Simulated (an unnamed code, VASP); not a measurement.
**One calculation of HfN, two programs**

INCAR

```
SYSTEM = HfN
PREC     = Accurate       ! precision mode
ENCUT    = 640            ! plane-wave cutoff, eV
EDIFF    = 1E-6           ! SCF threshold, eV
ISMEAR   = 0              ! smearing method
SIGMA    = 0.1            ! smearing width, eV
LREAL    = .False.        ! projectors in reciprocal space
LASPH    = .True.         ! aspherical terms in the spheres
NELM     = 300            ! most SCF steps
ALGO     = Normal         ! electronic algorithm
ISIF     = 2              ! what is computed and relaxed
LWAVE    = .False.        ! write WAVECAR
LCHARG   = .True.         ! write CHGCAR
LDIPOL   = .True.       
IDIPOL   = 3            
DIPOL    = 0.5 0.5 0.500
GGA      = PS             ! functional
LVHAR    = .True.       
LVACPOTAV= .True.       
NBANDS   = 40             ! bands
GGA_COMPAT= .False.      
NELMDL   = -8           
AMIX     = 0.1          
BMIX     = 1E-4         
AMIX_MAG = 0.4          
BMIX_MAG = 1E-4         
KPAR     = 4
```

Contents of KPOINTS:

```
regular mesh
0
Gamma
  12 12 1
  0 0 0
```

File POSCAR:

```
HfN
1.0
    3.1830776061      0.0000000000      0.0000000000
   -1.5915388030      2.7566260691      0.0000000000
    0.0000000000      0.0000000000     24.0964019376
Hf N
4 4
Direct
    0.3333333333      0.6666666667      0.3112497882
    0.0000000000      0.0000000000      0.4191070521
    0.6666666667      0.3333333333      0.5269643160
    0.3333333333      0.6666666667      0.6348215798
    0.6666666667      0.3333333333      0.3651784202
    0.3333333333      0.6666666667      0.4730356840
    0.0000000000      0.0000000000      0.5808929479
    0.6666666667      0.3333333333      0.6887502118
```

Input for the unnamed code:

```yaml
crystal:
  lattice:
    - [3.1830776066, 0.0, 0.0]
    - [-1.5915388033, 2.7566260695, 0.0]
    - [0.0, 0.0, 24.096401939]
  atoms:
    - { symbol: Hf, position: [0.3333333333, 0.6666666667, 0.3112497882] }
    - { symbol: "N", position: [0.6666666667, 0.3333333333, 0.3651784201] }
    - { symbol: Hf, position: [0.0, 0.0, 0.4191070521] }
    - { symbol: "N", position: [0.3333333333, 0.6666666667, 0.473035684] }
    - { symbol: Hf, position: [0.6666666667, 0.3333333333, 0.526964316] }
    - { symbol: "N", position: [0.0, 0.0, 0.5808929479] }
    - { symbol: Hf, position: [0.3333333333, 0.6666666667, 0.6348215799] }
    - { symbol: "N", position: [0.6666666667, 0.3333333333, 0.6887502118] }
basis:
  ecutwfc: 420
kpoints:
  mp_grid: { grid: [12, 12, 1] }
hamiltonian:
  xc: pbesol
scf:
  occupations: { method: gaussian, width: 0.1 }
output:
  forces: true
  eigenvalues: true
efield:
  axis: 3
  dipole_correction: true
  ramp_width: 0.04
```

Alike in both runs: task single point; functional PBEsol; k mesh 12 × 12 × 1; occupations gaussian, width 0.1 eV; no spin polarisation.

|  | VASP | unnamed code |
| --- | --- | --- |
| version | VASP 6.6.1 | unnamed code |
| potentials or method | VASP PAW PBE potentials, release 64 (Hf_pv, N) | scalar-relativistic, plane waves, PAW |
| plane-wave cutoff (eV) | 640 | 420 |
| valence electrons in the cell | 60 | 124 |

```tsv
	VASP	unnamed code	unnamed code less VASP
gap on the k mesh at the Fermi level (eV)	none	none	-
rms of the force components (eV/Å)	1.780	1.777	-0.0036
work function, face that differs most (eV)	8.25	8.22	-0.024
```

VASP's potentials were made for PBE, not for PBEsol. A gap of «none» marks a metal or a gap that the smearing closes. VASP's potentials hold 60 valence electrons a cell and the unnamed code's 124, so a difference there can come from the potentials and not from the codes.

Spin-orbit coupling is off throughout.

Run times:

- unnamed code: 18 s of wall time on 2 threads of an Arm Neoverse V1, started by `dft run input.yaml --threads 2 --pin off --max-ram 5120MiB --backend cpu --events-out ev --progress --plain --runs-dir out`.

Each run was timed once on a host shared with other jobs, which can slow it. A run may also have computed things that aren't shown. The unnamed code was a development build.
